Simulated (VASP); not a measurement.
# MgS (I-4m2) in VASP: a series of runs, part 2 of 2

VASP 6.6.1. Earlier steps stand in the parts before.

## Step 5: Single point, PBEsol (strained cell)

INCAR

```
ALGO = Normal
EDIFF = 1E-6
ENCUT = 600
GGA = PS
GGA_COMPAT = False
ISIF = 2
ISMEAR = 0
LASPH = True
LCHARG = True
LELF = True
LREAL = False
LVHAR = True
LWAVE = False
NBANDS = 11
NELM = 120
PREC = Accurate
SIGMA = 0.02
```

KPOINTS

```
k-points
0
Gamma
  6 6 6
```

POSCAR

```
MgS
1.0
    0.0000000000      2.7974445239      2.8545647257
    2.7974445239      0.0000000000      2.8545647257
    2.7974445239      2.7974445239      0.0000000000
Mg S
1 1
Direct
    0.0000000000      0.0000000000      0.0000000000
    0.2500000000      0.2500000000      0.2500000000
```

Potentials or basis: VASP PAW PBE potentials, release 64 (Mg, S).

On the command line:

```console
$ cat potpaw_PBE.64/Mg/POTCAR potpaw_PBE.64/S/POTCAR > POTCAR
$ mpirun -np 1 vasp_std > vasp.out
```

OUTCAR:

```text
EDIFF = 1E-6
   ENCUT = 600
   GGA = PS
   ISIF = 2
   ISMEAR = 0
   LASPH = True
   LREAL = False
   NELM = 120
   PREC = Accurate

 ion  position               nearest neighbor table
   1  0.000  0.000  0.000-   2 2.44   2 2.44   2 2.44   2 2.44
   2  0.250  0.250  0.250-   1 2.44   1 2.44   1 2.44   1 2.44

  LATTYP: Found a body centered tetragonal cell.
 ALAT       =     3.9561839857
 C/A-ratio  =     1.4430899756

  Lattice vectors:

 A1 = (  -2.7974445239,   0.0000000000,   2.8545647257)
[... 521 lines left out ...]

------------------------ aborting loop because EDIFF is reached ----------------------------------------

  FORCE on cell =-STRESS in cart. coord.  units (eV):
  Direction    XX          YY          ZZ          XY          YZ          ZX
  --------------------------------------------------------------------------------------
  -------------------------------------------------------------------------------------
  Total        0.1835971      0.1835971      0.0692600      0.0000000      0.0000000     -0.0000000
  in kB        6.5839048      6.5839048      2.4837069      0.0000000      0.0000000     -0.0000000
  external PRESSURE =       5.2171721 kB  Pullay stress =       0.0000000 kB

 VOLUME and BASIS-vectors are now :
 -----------------------------------------------------------------------------
  energy-cutoff  :      600.00
  volume of cell :       44.68
      direct lattice vectors                 reciprocal lattice vectors
     0.000000000  2.797444524  2.854564726    -0.178734554  0.178734554  0.175158053
     2.797444524  0.000000000  2.854564726     0.178734554 -0.178734554  0.175158053
     2.797444524  2.797444524  0.000000000     0.178734554  0.178734554 -0.175158053

 POSITION                                       TOTAL-FORCE (eV/Angst)
 -----------------------------------------------------------------------------------
      0.00000      0.00000      0.00000         0.000000      0.000000      0.000000
      1.39872      1.39872      1.42728        -0.000000     -0.000000     -0.000000
 -----------------------------------------------------------------------------------
    total drift:                               -0.000000     -0.000000     -0.000000

  FREE ENERGIE OF THE ION-ELECTRON SYSTEM (eV)
  ---------------------------------------------------
  free  energy   TOTEN  =        -8.9160332807 eV

  energy  without entropy=       -8.9160332807  energy(sigma->0) =       -8.91603328
```

It took 15 s on 1 thread of Intel Xeon (Emerald Rapids), shared host; peak memory 0.18 GiB.

Results:

- Free energy: -8.9160 eV
- Pressure: 0.5 GPa
- Band gap on the k mesh: 3.35 eV

Levels at points of the mesh, in eV from the valence-band top:
| k point | band 1 | band 2 | band 3 | band 4 | band 5 | band 6 | band 7 | band 8 |
| --- | --- | --- | --- | --- | --- | --- | --- | --- |
| (0.00, 0.00, 0.00) | -11.34 | -0.06 | 0.00 | 0.00 | 3.35 | 7.88 | 7.90 | 7.90 |
| (0.50, 0.00, 0.00) | -10.62 | -3.26 | -0.41 | -0.30 | 5.02 | 7.45 | 7.64 | 8.48 |
| (0.50, 0.50, 0.00) | -10.41 | -2.98 | -1.02 | -1.02 | 3.71 | 5.64 | 11.00 | 12.33 |
| (0.50, 0.00, 0.50) | -10.38 | -2.88 | -1.12 | -1.11 | 3.66 | 5.50 | 11.23 | 12.03 |

Caveat: the cell differs from its parent crystal (strained cell); the PAW data sets were made with another functional, which shifts forces and pressure a little. A k mesh can miss the band edges.

## Step 6: Single point, PBEsol

INCAR

```
SYSTEM = MgS
  PREC = Accurate
  ENCUT = 600
  EDIFF = 1E-6
  ISMEAR = 0
  SIGMA = 0.01
  LREAL = .False.
  LASPH = .True.
  NELM = 120
  ALGO = Normal
  ISIF = 2
  LWAVE = .False.
  LCHARG = .False.
  GGA = PS
  NBANDS = 11
  GGA_COMPAT = .False.
```

KPOINTS

```
regular mesh
0
Gamma
  6 6 6
  0 0 0
```

POSCAR

```
MgS
1.0
    0.0000000000      2.7974445239      2.8661326752
    2.7974445239      0.0000000000      2.8661326752
    2.7974445239      2.7974445239      0.0000000000
Mg S
1 1
Direct
    0.0000000000      0.0000000000      0.0000000000
    0.2500000000      0.2500000000      0.2500000000
```

Potentials or basis: VASP PAW PBE potentials, release 64 (Mg, S).

On the command line:

```console
$ cat potpaw_PBE.64/Mg/POTCAR potpaw_PBE.64/S/POTCAR > POTCAR
$ mpirun -np 1 vasp_std > vasp.out
```

Wall time 7.4 s (1 thread of Intel Xeon 8481C, shared host); peak memory 0.18 GiB.

The run converged. Its results:

```yaml
Free_energy: -8.9162 eV
Pressure: 0.3 GPa
Band_gap_on_the_k_mesh: 3.33 eV
```

Stress tensor (GPa, compression positive):
```
 0.44  0.00  0.00
 0.00  0.44  0.00
 0.00  0.00 -0.06
```

Levels at points of the mesh, in eV from the valence-band top:
```tsv
k point	band 1	band 2	band 3	band 4	band 5	band 6	band 7	band 8	band 9
(0.00, 0.00, 0.00)	-11.33	-0.07	0.00	0.00	3.33	7.86	7.89	7.89	10.57
(0.50, 0.00, 0.00)	-10.62	-3.25	-0.42	-0.29	5.00	7.43	7.65	8.46	12.76
(0.50, 0.50, 0.00)	-10.42	-2.98	-1.01	-1.01	3.72	5.65	10.92	12.30	12.30
(0.50, 0.00, 0.50)	-10.38	-2.87	-1.13	-1.12	3.66	5.48	11.20	11.95	12.43
```

Caveat: the PAW data sets were made with another functional, which shifts forces and pressure a little. A k mesh can miss the band edges.

## Step 7: Overview

```csv
cell,smearing,gap on the mesh (eV),pressure (GPa)
"a = 4.005, b = 4.005, c = 3.956 Å, angles 60.4, 60.4, 59.2°, 2 atoms",gaussian 0.02 eV,3.33,0.3
"a = 3.997, b = 3.997, c = 3.956 Å, angles 60.3, 60.3, 59.3°, 2 atoms",gaussian 0.02 eV,3.35,0.5
"a = 4.005, b = 4.005, c = 3.956 Å, angles 60.4, 60.4, 59.2°, 2 atoms",gaussian 0.01 eV,3.33,0.3
```

Alike in all rows: task single point; level PBEsol; potentials or basis VASP PAW PBE potentials, release 64 (Mg, S); no spin polarisation; k mesh 6 × 6 × 6; cutoff (eV) 600.

Caveats: the PAW data sets were made with another functional, which shifts forces and pressure a little.

Absolute energies hang on the potentials; compare differences alone.
